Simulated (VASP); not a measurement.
Here is a VASP 6.6.1 calculation.

INCAR

```
  PREC = Accurate
  ENCUT = 400
  EDIFF = 1E-6
  ISMEAR = 0
  SIGMA = 0.1
  LREAL = F
  LASPH = T
  NELM = 120
  ALGO = Normal
  ISIF = 2
  LWAVE = F
  LCHARG = T
  LDIPOL = T
  IDIPOL = 3
  DIPOL = 0.5 0.5 0.500
  GGA = PE
  IVDW = 12
  LELF = T
  LVHAR = T
  LVACPOTAV = T
  NBANDS = 18
  GGA_COMPAT = F
  NELMDL = -8
```

The input KPOINTS:

```
regular mesh
0
Gamma
  15 15 1
```

The input POSCAR:

```
PtS2
1.0
    3.4860000000      0.0000000000      0.0000000000
   -1.7430000000      3.0189645576      0.0000000000
    0.0000000000      0.0000000000     32.0000000000
Pt S
1 2
Direct
    0.0000000000      0.0000000000      0.5000000000
    0.3333333333      0.6666666667      0.5423750000
    0.3333333333      0.6666666667      0.4576250000
```

Potentials or basis: VASP PAW PBE potentials, release 64 (Pt, S).

Run with:

```sh
$ cat potpaw_PBE.64/Pt/POTCAR potpaw_PBE.64/S/POTCAR > POTCAR
$ mpirun -np 1 vasp_std > vasp.out
```

(1) Estimate the dispersion energy per atom.

(2) Estimate the band gap on the k mesh.

(3) What does it give for the largest force?

## Answers

(1) -0.278 eV.

(2) zero (bands 11 and 12 overlap by 0.54 eV).

(3) 0.254 eV/Å.

Caveat: spin-orbit coupling is left out, which moves the levels of the heavy elements.

Run time: the PBE+D3(BJ) single point behind this (3 atoms in its input) took 2.1 min (wall time) on one MPI rank of Intel Xeon (Emerald Rapids). The host was shared with other jobs, which can slow a run.
